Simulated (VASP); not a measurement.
# SiO2 (P1) in VASP: further runs

The runs below take SiO2 through single point, relaxation of cell and atoms, with PBE.

Program: VASP 6.6.1. These are calculated values, not measurements. Logs are shortened: lines on timing, memory, paths and dates and some standing lists are left out, and cuts for length are marked.

## 1. The cell of the first run

The typed cell holds 6 atoms: a = 4.058 Å, b = 4.363 Å, c = 2.747 Å, α = 98.58°, β = 84.66°, γ = 93.73°.

## 2. Single point, PBE

Input file INCAR:

```
ALGO = Normal ; EDIFF = 1E-6
ENCUT = 600 ; GGA = PE
GGA_COMPAT = F ; ISIF = 2
ISMEAR = 0 ; LASPH = T
LCHARG = F ; LREAL = F
LWAVE = F ; NBANDS = 25
NELM = 120 ; PREC = Accurate
SIGMA = 0.05
```

Input file KPOINTS:

```
k-points
0
Gamma
  6 6 8
```

Input file POSCAR:

```
SiO2
1.0
    4.0513514146     -0.1297371400      0.1903760202
   -0.1297371400      4.3487942446     -0.3222419291
    0.1209132256     -0.2046650153      2.7362628716
Si O
2 4
Direct
    0.4984351862      0.5025910422      0.5022600668
   -0.0014318277     -0.0062196136      0.0028010284
    0.6954593893      0.6955949720     -0.0030825001
    0.1915335125      0.8050917217      0.5025786805
    0.3077477366      0.3075692616     -0.0035941969
    0.8082560031      0.1953726161      0.4990369213
```

Potentials or basis: VASP PAW PBE potentials, release 64 (Si, O).

Command:

```console
cat potpaw_PBE.64/Si/POTCAR potpaw_PBE.64/O/POTCAR > POTCAR
mpirun -np 1 vasp_std > vasp.out
```

OUTCAR:

```text
EDIFF = 1E-6
   ENCUT = 600
   GGA = PE
   ISIF = 2
   ISMEAR = 0
   LASPH = T
   LREAL = F
   NELM = 120
   PREC = Accurate

 ion  position               nearest neighbor table
   1  0.498  0.503  0.502-   3 1.72   5 1.74   5 1.80   3 1.82   4 1.87   6 1.89   2 3.11   2 3.12

   2  0.999  0.994  0.003-   4 1.65   6 1.66   3 1.73   5 1.80   4 1.95   6 1.98   1 3.11   1 3.12

   3  0.695  0.696  0.997-   1 1.72   2 1.73   1 1.82
   4  0.192  0.805  0.503-   2 1.65   1 1.87   2 1.95
   5  0.308  0.308  0.996-   1 1.74   1 1.80   2 1.80
   6  0.808  0.195  0.499-   2 1.66   1 1.89   2 1.98

  LATTYP: Found a triclinic cell.
 ALAT       =     4.6835348194
 B/A-ratio  =     0.8664174683
 C/A-ratio  =     1.0240076767
 COS(alpha) =     0.0058486823
 COS(beta)  =     0.2613286526
 COS(gamma) =     0.8118361930

  Lattice vectors:

 A1 = (   3.9304381890,   0.0749278753,  -2.5458868514)
 A2 = (   4.0513514146,  -0.1297371400,   0.1903760202)
 A3 = (   0.0088239144,  -4.1441292293,  -2.4140209425)

Analysis of symmetry for initial positions (statically):
=====================================================================
 Subroutine PRICEL returns:
 Original cell was already a primitive cell.

 Routine SETGRP: Setting up the symmetry group for a
 triclinic supercell.

 Subroutine GETGRP returns: Found  1 space group operations
 (whereof  1 operations were pure point group operations)
 out of a pool of  2 trial point group operations.

The static configuration has the point symmetry C_1 .

Analysis of symmetry for dynamics (positions and initial velocities):
=====================================================================
 Subroutine PRICEL returns:
 Original cell was already a primitive cell.

 Routine SETGRP: Setting up the symmetry group for a
 triclinic supercell.

 Subroutine GETGRP returns: Found  1 space group operations
 (whereof  1 operations were pure point group operations)
 out of a pool of  2 trial point group operations.

The dynamic configuration has the point symmetry C_1 .

 Subroutine INISYM returns: Found  1 space group operations
 (whereof  1 operations are pure point group operations),
 and found     1 'primitive' translations

----------------------------------------------------------------------------------------

                                     Primitive cell

  volume of cell :      47.8056

  direct lattice vectors                    reciprocal lattice vectors
     4.051351415 -0.129737140  0.190376020     0.247533679  0.006610767 -0.010443844
    -0.129737140  4.348794245 -0.322241929     0.006610767  0.231406921  0.017016483
     0.120913226 -0.204665015  2.736262872    -0.016443672  0.026792192  0.368192578

  length of vectors
     4.057896381  4.362646326  2.746569183     0.247842083  0.232125884  0.369532124

  position of ions in fractional coordinates (direct lattice)
     0.498435186  0.502591042  0.502260067
     0.998568172  0.993780386  0.002801028
     0.695459389  0.695594972  0.996917500
     0.191533513  0.805091722  0.502578681
     0.307747737  0.307569262  0.996405803
     0.808256003  0.195372616  0.499036921

  ion indices of the primitive-cell ions
   primitive index   ion index
                 1           1
                 2           2
                 3           3
                 4           4
                 5           5
                 6           6

----------------------------------------------------------------------------------------

 KPOINTS: k-points

Automatic generation of k-mesh.
 Grid dimensions read from file:
 generate k-points for:    6    6    8

 Generating k-lattice:

  Cartesian coordinates                     Fractional coordinates (reciprocal lattice)
     0.041255613  0.001101795 -0.001740641     0.166666667  0.000000000 -0.000000000
     0.001101795  0.038567820  0.002836081     0.000000000  0.166666667  0.000000000
    -0.002055459  0.003349024  0.046024072     0.000000000 -0.000000000  0.125000000

  Length of vectors
     0.041307014  0.038687647  0.046191516

  Shift w.r.t. Gamma in fractional coordinates (k-lattice)
     0.000000000  0.000000000  0.000000000

 Subroutine IBZKPT returns following result:
 ===========================================

 Found    148 irreducible k-points:

 Following reciprocal coordinates:
            Coordinates               Weight
  0.000000  0.000000  0.000000      1.000000
  0.166667  0.000000  0.000000      2.000000
  0.333333  0.000000  0.000000      2.000000
  0.500000  0.000000 -0.000000      1.000000
 -0.000000  0.166667  0.000000      2.000000
  0.166667  0.166667 -0.000000      2.000000
[... 16 lines left out ...]
  0.333333  0.000000  0.125000      2.000000
  0.500000  0.000000  0.125000      2.000000
 [... further k-points ...]
   k-points           NKPTS =    148   k-points in BZ     NKDIM =    148   number of bands    NBANDS=     25
   number of dos      NEDOS =    301   number of ions     NIONS =      6
   total plane-waves  NPLWV =  27648
   dimension x,y,z NGX =    32 NGY =   36 NGZ =   24
   dimension x,y,z NGXF=    64 NGYF=   72 NGZF=   48
   ions per type =               2   4
   NGX,Y,Z   is equivalent  to a cutoff of  13.11, 13.72, 14.53 a.u.
   NGXF,Y,Z  is equivalent  to a cutoff of  26.22, 27.44, 29.05 a.u.
 SYSTEM =  unknown system
   PREC   = accura    normal or accurate (medium, high low for compatibility)
   ISTART =      0    job   : 0-new  1-cont  2-samecut
   ICHARG =      2    charge: 1-file 2-atom 10-const
   ISPIN  =      1    spin polarized calculation?
   LNONCOLLINEAR =      F non collinear calculations
   LSORBIT =      F    spin-orbit coupling
   LASPH  =      T    aspherical Exc in radial PAW
   ENCUT  =  600.0 eV  44.10 Ry    6.64 a.u.   8.10  8.71  5.49*2*pi/ulx,y,z
   NELM   =    120;   NELMIN=  2; NELMDL= -5     # of ELM steps
   EDIFF  = 0.1E-05   stopping-criterion for ELM
   LREAL  =      F    real-space projection
   EDIFFG = 0.1E-04   stopping-criterion for IOM
   NSW    =      0    number of steps for IOM
   IBRION =     -1    ionic relax: 0-MD 1-quasi-New 2-CG
   NFREE  =      0    steps in history (QN), initial steepest desc. (CG)
   ISIF   =      2    stress and relaxation
   ISYM   =      2    0-nonsym 1-usesym 2-fastsym
   POTIM  = 0.5000    time-step for ionic-motion
   TEBEG  =    0.0;   TEEND  =   0.0 temperature during run
   PSTRESS=    0.0 pullay stress
   NELECT =      32.0000    total number of electrons
   NUPDOWN=      -1.0000    fix difference up-down
   EMIN   =  10.00;   EMAX   =-10.00  energy-range for DOS
   EFERMI =   0.00;   METHOD = LEGACY
   ISMEAR =     0;   SIGMA  =   0.05  broadening in eV -4-tet -1-fermi 0-gaus
   EFERMI_NEDOS =   21; number of points for ismear=-14 and -15
   IALGO  =     38    algorithm
   IMIX   =      4    mixing-type and parameters
     AMIX     =   0.40;   BMIX     =  1.00
     AMIX_MAG =   1.60;   BMIX_MAG =  1.00
  volume/ion in A,a.u.               =       7.97        53.77
  Fermi-wavevector in a.u.,A,eV,Ry     =   1.432073  2.706226 27.903293  2.050834
  Thomas-Fermi vector in A             =   2.551741
   LORBIT       =      0    0 simple, 1 ext, 2 COOP (PROOUT), +10 PAW based schemes
   GGA     = PE    functional components
   LHFCALC =     F    Hartree Fock is set to
   AEXX    =    0.0000 exact exchange contribution
   IVDW    =     0    specifies the selected vdW correction
   LEPSILON=     F    determine dielectric tensor
   LRPA    =     F    only Hartree local field effects (RPA)
 non-spin polarized calculation
 Gauss-broadening in eV      SIGMA  =   0.05
  energy-cutoff  :      600.00
  volume of cell :       47.81
 maximum number of plane-waves:      1614
   NGX = 17   NGY = 17   NGZ = 11

 number of electron      31.9999995 magnetization

 Free energy of the ion-electron system (eV)
  ---------------------------------------------------
  ext. energy  EPLUGINS =         0.00000000
  ---------------------------------------------------
  free energy    TOTEN  =       -45.02045792 eV

  energy without entropy =      -45.02045792  energy(sigma->0) =      -45.02045792

 E-fermi :   8.3392     XC(G=0): -12.1368

 val. band max:        8.1402121050   @ k =   0.0000   0.0000   0.0000
 cond. band min:      12.3766381608   @ k =   0.0000   0.0000   0.0000
 fundamental gap:      4.2364260558
 Fermi energy:         8.3391516278

 k-point     1 :       0.0000    0.0000    0.0000
  band No.  band energies     occupation
      1     -14.4568      2.00000
      2     -11.2279      2.00000
      3     -10.6196      2.00000
      4     -10.2897      2.00000
      5      -2.7245      2.00000
      6       1.2660      2.00000
[... 17 lines left out ...]
     24      22.1177      0.00000
     25      22.8086      0.00000

 k-point     2 :       0.1667    0.0000    0.0000
  band No.  band energies     occupation
      1     -14.3050      2.00000
      2     -11.4831      2.00000
      3     -10.8302      2.00000
      4     -10.0908      2.00000
      5      -2.5345      2.00000
      6       0.9062      2.00000
[... 17 lines left out ...]
     24      21.9764      0.00000
     25      22.5405      0.00000

 k-point     3 :       0.3333    0.0000    0.0000
  band No.  band energies     occupation
      1     -13.8663      2.00000
      2     -12.2786      2.00000
      3     -10.6763      2.00000
      4     -10.1131      2.00000
      5      -2.0169      2.00000
      6      -0.1289      2.00000
[... 17 lines left out ...]
     24      21.8616      0.00000
     25      22.4366      0.00000

 k-point     4 :       0.5000    0.0000   -0.0000
  band No.  band energies     occupation
      1     -13.3227      2.00000
      2     -12.9797      2.00000
      3     -10.4336      2.00000
      4     -10.3085      2.00000
      5      -1.4102      2.00000
      6      -0.9526      2.00000
[... 17 lines left out ...]
     24      22.0187      0.00000
     25      22.1342      0.00000

 k-point     5 :      -0.0000    0.1667    0.0000
  band No.  band energies     occupation
      1     -14.3247      2.00000
      2     -11.6858      2.00000
      3     -10.5377      2.00000
      4     -10.1152      2.00000
      5      -2.5199      2.00000
      6       0.8963      2.00000
[... 17 lines left out ...]
     24      21.9562      0.00000
     25      22.2448      0.00000

 k-point     6 :       0.1667    0.1667   -0.0000
  band No.  band energies     occupation
      1     -14.1434      2.00000
      2     -11.9487      2.00000
      3     -10.6443      2.00000
      4     -10.0528      2.00000
      5      -2.2891      2.00000
      6       0.9446      2.00000
[... 17 lines left out ...]
     24      21.3062      0.00000
     25      22.4173      0.00000
[... 393 lines left out ...]
 k-point    21 :      -0.0000    0.0000    0.1250
  band No.  band energies     occupation
      1     -14.2618      2.00000
      2     -11.1383      2.00000
      3     -10.6030      2.00000
      4     -10.2331      2.00000
      5      -2.6579      2.00000
      6       1.3374      2.00000
[... 17 lines left out ...]
     24      21.7632      0.00000
     25      22.7344      0.00000

 k-point    22 :       0.1667    0.0000    0.1250
  band No.  band energies     occupation
      1     -14.1466      2.00000
      2     -11.3865      2.00000
      3     -10.7079      2.00000
      4     -10.0548      2.00000
      5      -2.4806      2.00000
      6       0.9045      2.00000
[... 17 lines left out ...]
     24      21.8360      0.00000
     25      22.0518      0.00000

 k-point    23 :       0.3333    0.0000    0.1250
  band No.  band energies     occupation
      1     -13.7478      2.00000
      2     -12.0750      2.00000
      3     -10.6567      2.00000
      4     -10.0197      2.00000
      5      -1.9470      2.00000
      6       0.0961      2.00000
[... 17 lines left out ...]
     24      21.2301      0.00000
     25      22.1991      0.00000

 k-point    24 :       0.5000    0.0000    0.1250
  band No.  band energies     occupation
      1     -13.1869      2.00000
      2     -12.7939      2.00000
      3     -10.4434      2.00000
      4     -10.2172      2.00000
      5      -1.2797      2.00000
      6      -0.7639      2.00000
[... 17 lines left out ...]
     24      21.4130      0.00000
     25      22.4098      0.00000

 [... further k-points ...]

------------------------ aborting loop because EDIFF is reached ----------------------------------------

  FORCE on cell =-STRESS in cart. coord.  units (eV):
  Direction    XX          YY          ZZ          XY          YZ          ZX
  --------------------------------------------------------------------------------------
  -------------------------------------------------------------------------------------
  Total        6.8561850      1.1267122      1.1890176      4.2862103      9.5566474     -6.5144579
  in kB      229.7811850     37.7611268     39.8492563    143.6499292    320.2856621   -218.3283944
  external PRESSURE =     102.4638560 kB  Pullay stress =       0.0000000 kB

 VOLUME and BASIS-vectors are now :
 -----------------------------------------------------------------------------
  energy-cutoff  :      600.00
  volume of cell :       47.81
      direct lattice vectors                 reciprocal lattice vectors
     4.051351415 -0.129737140  0.190376020     0.247533679  0.006610767 -0.010443844
    -0.129737140  4.348794245 -0.322241929     0.006610767  0.231406921  0.017016483
     0.120913226 -0.204665015  2.736262872    -0.016443672  0.026792192  0.368192578

 POSITION                                       TOTAL-FORCE (eV/Angst)
 -----------------------------------------------------------------------------------
      2.01486      2.01820      1.30725        -0.014442     -0.528512     -0.313642
      3.91696      4.19162     -0.12247         0.133755      1.075491      0.223969
      2.84785      2.73074      2.63608        -0.120053     -0.135902      0.354839
      0.73229      3.37347      1.15222         0.880302     -0.453883     -0.756388
      1.32737      1.09370      2.68590        -0.352783     -0.153911      0.117965
      3.30952      0.64264      1.45641        -0.526779      0.196717      0.373257
 -----------------------------------------------------------------------------------
    total drift:                                0.000074     -0.000137     -0.000055

  FREE ENERGIE OF THE ION-ELECTRON SYSTEM (eV)
  ---------------------------------------------------
  free  energy   TOTEN  =       -45.0204579168 eV

  energy  without entropy=      -45.0204579168  energy(sigma->0) =      -45.02045792
```

It took 5.2 min on 1 thread of Oxide Virtual Turin-like, shared host; peak memory 0.25 GiB.

What came out:

```
Free energy            : -45.0205 eV
Pressure               : 10.2 GPa
Largest force          : 1.246 eV/Å
Band gap on the k mesh : 4.24 eV
```

Forces on the atoms (eV/Å):
```
Si  -0.014 -0.529 -0.314
Si   0.134  1.075  0.224
O   -0.120 -0.136  0.355
O    0.880 -0.454 -0.756
O   -0.353 -0.154  0.118
O   -0.527  0.197  0.373
```

Levels at points of the mesh, in eV from the valence-band top:
```
           k point  band 12  band 13  band 14  band 15  band 16  band 17  band 18  band 19  band 20  band 21
(0.00, 0.00, 0.00)    -3.05    -2.61    -1.20    -0.70     0.00     4.24     6.14     6.46     7.76    10.83
(0.50, 0.00, 0.00)    -3.75    -3.11    -2.81    -1.24    -1.13     6.08     6.93     7.54     8.12    10.62
(0.00, 0.50, 0.00)    -4.00    -2.96    -2.59    -1.05    -0.73     6.15     7.01     7.40     7.84    10.11
(0.50, 0.50, 0.00)    -3.13    -2.81    -2.70    -2.48    -1.88     5.86     7.15     7.95     8.87    11.49
(0.00, 0.00, 0.50)    -4.59    -3.34    -2.99    -2.90    -2.22     7.99     8.68     9.88    10.74    11.88
(0.50, 0.00, 0.50)    -3.79    -2.63    -2.05    -1.79    -1.12     7.63     7.91     8.93    10.24    11.45
(0.00, 0.50, 0.50)    -3.80    -2.98    -2.68    -1.78    -1.37     6.93     7.37     8.92    10.87    11.19
(0.50, 0.50, 0.50)    -4.20    -2.68    -1.67    -1.19    -0.97     5.68     6.97     9.82    10.28    11.59
```

Caveat: the stress differs along the axes, from 4 to 23 GPa; forces of over 1 eV/Å act on the atoms, so gaps and moduli don't describe the material at rest.

## 3. Relaxation of cell and atoms, PBE

Input file INCAR:

```
PREC     = Accurate       # precision mode
ENCUT    = 600            # plane-wave cutoff, eV
EDIFF    = 1E-7           # SCF threshold, eV
ISMEAR   = 0              # smearing method
SIGMA    = 0.05           # smearing width, eV
LREAL    = F              # projectors in reciprocal space
LASPH    = T              # aspherical terms in the spheres
NELM     = 120            # most SCF steps
ALGO     = Normal         # electronic algorithm
ISIF     = 3              # what is computed and relaxed
LWAVE    = F              # write WAVECAR
LCHARG   = F              # write CHGCAR
GGA      = PE             # functional
IBRION   = 2              # ionic algorithm
NSW      = 100            # ionic steps
EDIFFG   = -0.01          # ionic threshold
GGA_COMPAT= F            
NELMIN   = 4
```

Input file KPOINTS:

```
Automatic mesh
0
Gamma
  6 6 8
```

POSCAR is that of step 2.

Potentials or basis: VASP PAW PBE potentials, release 64 (Si, O).

Command:

```console
cat potpaw_PBE.64/Si/POTCAR potpaw_PBE.64/O/POTCAR > POTCAR
mpirun -np 1 vasp_std > vasp.out
```

It took 30 min on 1 thread of Oxide Virtual Turin-like, shared host; peak memory 0.24 GiB.

The run converged. Its results:

* Free energy: -46.3306 eV
* Relaxed volume: 8.04 Å³/atom
* Relaxed cell: a = 4.230 Å, b = 4.234 Å, c = 2.693 Å, α = 89.99°, β = 90.01°, γ = 90.00°
* Space group after relaxing (to 0.1 Å): P4_2/mnm (No. 136)
* Energy gained by relaxing: 218.4 meV/atom
* Ionic steps: 15
* Pressure after relaxing: 0.0 GPa
* Largest force after relaxing: 0.010 eV/Å
* Band gap on the k mesh: 5.03 eV

Forces on the atoms (eV/Å):
```
Si   0.003  0.004 -0.004
Si  -0.001 -0.002  0.006
O   -0.006  0.005  0.001
O   -0.006 -0.008 -0.001
O    0.006 -0.007 -0.001
O    0.004  0.008 -0.002
```

Step by step:
| step | energy change (eV) | largest force (eV/Å) | pressure (GPa) | volume (Å³) |
| --- | --- | --- | --- | --- |
| 1 | 0.0000 | 1.2463 | 10.25 | 47.81 |
| 2 | -1.0432 | 1.8709 | -15.21 | 50.89 |
| 3 | -1.1052 | 1.5847 | -12.64 | 50.28 |
| 4 | -1.1141 | 1.4845 | 13.71 | 46.54 |
| 5 | -1.2897 | 0.4816 | -0.82 | 48.32 |
| 6 | -1.2898 | 0.4676 | -0.55 | 48.28 |
| 7 | -1.3087 | 0.1203 | 0.56 | 48.14 |
| 8 | -1.3088 | 0.1210 | 0.46 | 48.15 |
| 9 | -1.3098 | 0.0596 | -0.40 | 48.28 |
| 10 | -1.3099 | 0.0454 | -0.28 | 48.26 |
| 11 | -1.3101 | 0.0225 | 0.13 | 48.20 |
| 12 | -1.3101 | 0.0178 | 0.06 | 48.21 |
| 13 | -1.3101 | 0.0121 | 0.01 | 48.22 |
| 14 | -1.3101 | 0.0134 | 0.00 | 48.23 |
| 15 | -1.3101 | 0.0096 | -0.03 | 48.23 |

Final structure:
```xyz
6
Lattice="4.2297 -0.0029 0.0022 0.0028 4.2342 0.0018 -0.0020 -0.0007 2.6930" Properties=species:S:1:pos:R:3 pbc="T T T"
Si    2.1152    2.1152    1.3487
Si   -0.0019   -0.0006    2.6927
O     2.9370    2.9302    0.0027
O     0.8216    3.4182    1.3484
O     1.2954    1.3011    0.0013
O     3.4090    0.8125    1.3485
```

Levels at points of the mesh, in eV from the valence-band top:
```tsv
k point	band 12	band 13	band 14	band 15	band 16	band 17	band 18	band 19	band 20
(0.00, 0.00, 0.00)	-3.03	-2.50	-0.85	-0.85	0.00	5.03	6.59	8.27	8.27
(0.50, 0.00, 0.00)	-3.70	-2.62	-2.62	-1.04	-1.03	7.29	7.29	8.86	8.86
(0.00, 0.50, 0.00)	-3.71	-2.62	-2.62	-1.05	-1.05	7.30	7.30	8.87	8.87
(0.50, 0.50, 0.00)	-3.15	-2.55	-2.55	-2.17	-2.17	7.01	7.01	9.77	9.77
(0.00, 0.00, 0.50)	-4.47	-2.88	-2.88	-2.56	-2.56	8.64	8.64	12.24	12.24
(0.50, 0.00, 0.50)	-3.82	-2.21	-2.21	-1.66	-1.66	8.45	8.45	9.46	9.46
(0.00, 0.50, 0.50)	-3.80	-2.20	-2.20	-1.68	-1.68	8.42	8.42	9.45	9.46
(0.50, 0.50, 0.50)	-4.35	-1.72	-1.72	-1.47	-1.47	6.81	6.81	10.71	10.71
```

A k mesh can miss the band edges.
